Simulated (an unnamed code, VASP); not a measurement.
**BaCaS2: VASP beside the unnamed code**

POSCAR

```
BaCaS2
1.0
    4.3337646548      0.0000000000      0.0000000000
    0.0000000000      4.3337646548      0.0000000000
    0.0000000000      0.0000000000      6.1186360048
Ca S Ba
1 2 1
Direct
    0.0000000000      0.0000000000      0.0000000000
    0.0000000000      0.0000000000      0.5000000000
    0.5000000000      0.5000000000      0.0000000000
    0.5000000000      0.5000000000      0.5000000000
```

The input INCAR.step1:

```
SYSTEM = BaCaS2
PREC = Accurate
ENCUT = 520
ISMEAR = 0
SIGMA = 0.01
LREAL = .FALSE.
LASPH = .TRUE.
NELM = 60
NBANDS = 24
GGA = PE
ALGO = Normal
EDIFF = 1E-4
LWAVE = .TRUE.
LCHARG = .FALSE.
```

File INCAR.step2:

```
SYSTEM = BaCaS2
PREC = Accurate
ENCUT = 520
EDIFF = 1E-7
ISMEAR = 0
SIGMA = 0.01
LREAL = .FALSE.
LASPH = .TRUE.
NELM = 60
ALGO = Normal
ISIF = 2
LWAVE = .FALSE.
LCHARG = .FALSE.
METAGGA = R2SCAN
LMIXTAU = .TRUE.
NBANDS = 24
ISTART = 1
```

Contents of KPOINTS:

```
regular mesh
0
G
  6 6 4
  0 0 0
```

Input for the unnamed code:

```yaml
crystal:
  lattice:
    - [4.3337646548, 0.0, 0.0]
    - [0.0, 4.3337646548, 0.0]
    - [0.0, 0.0, 6.1186360048]
  atoms:
    - { symbol: Ca, position: [0.0, 0.0, 0.0] }
    - { symbol: S, position: [0.0, 0.0, 0.5] }
    - { symbol: Ba, position: [0.5, 0.5, 0.5] }
    - { symbol: S, position: [0.5, 0.5, 0.0] }
kpoints:
  mp_grid: { grid: [6, 6, 4] }
  band_path:
    path:
      - [0.0, 0.0, 0.0]
      - [0.0, 0.5, 0.0]
      - [0.5, 0.5, 0.0]
      - [0.0, 0.0, 0.5]
      - [0.0, 0.5, 0.5]
      - [0.5, 0.5, 0.5]
    npoints: 1
hamiltonian:
  xc: r2scan
scf:
  occupations: { method: fixed }
  n_extra_bands: 5
output:
  forces: true
  stress: true
  eigenvalues: true
```

Alike in both runs: task single point; functional r2SCAN; k mesh 6 × 6 × 4; no spin polarisation.

|  | VASP | unnamed code |
| --- | --- | --- |
| version | VASP 6.6.1 | unnamed code |
| potentials or method | VASP PAW PBE potentials, release 64 (Ca_sv, S, Ba_sv) | plane waves, PAW |
| plane-wave cutoff (eV) | 520 | 500 |
| occupations | gaussian, width 0.01 eV | fixed |
| valence electrons in the cell | 32 | 32 |

|  | VASP | unnamed code | unnamed code less VASP |
| --- | --- | --- | --- |
| gap on the k mesh at the Fermi level (eV) | 2.53 | 2.60 | +0.074 |
| pressure (GPa) | 0.5 | 0.0 | -0.55 |

VASP's potentials were made for PBE, not for r2SCAN.

Neither program's run includes spin-orbit coupling.

Time and hardware:

|  | VASP | unnamed code |
| --- | --- | --- |
| wall time | not given | 6.3 s |
| run on | 1 core | 2 threads |
| processor | Intel Xeon 8259CL | Arm Neoverse V2 |
| launch command | `mpirun -np 1 vasp_std > vasp.out` | `dft run input.yaml --threads 2 --pin off --max-ram 2764MiB --backend cpu --events-out ev --progress --plain --runs-dir out` |

Each run was timed once on a host shared with other jobs, which can slow it. A run may also have computed things that aren't shown. The unnamed code was a development build.
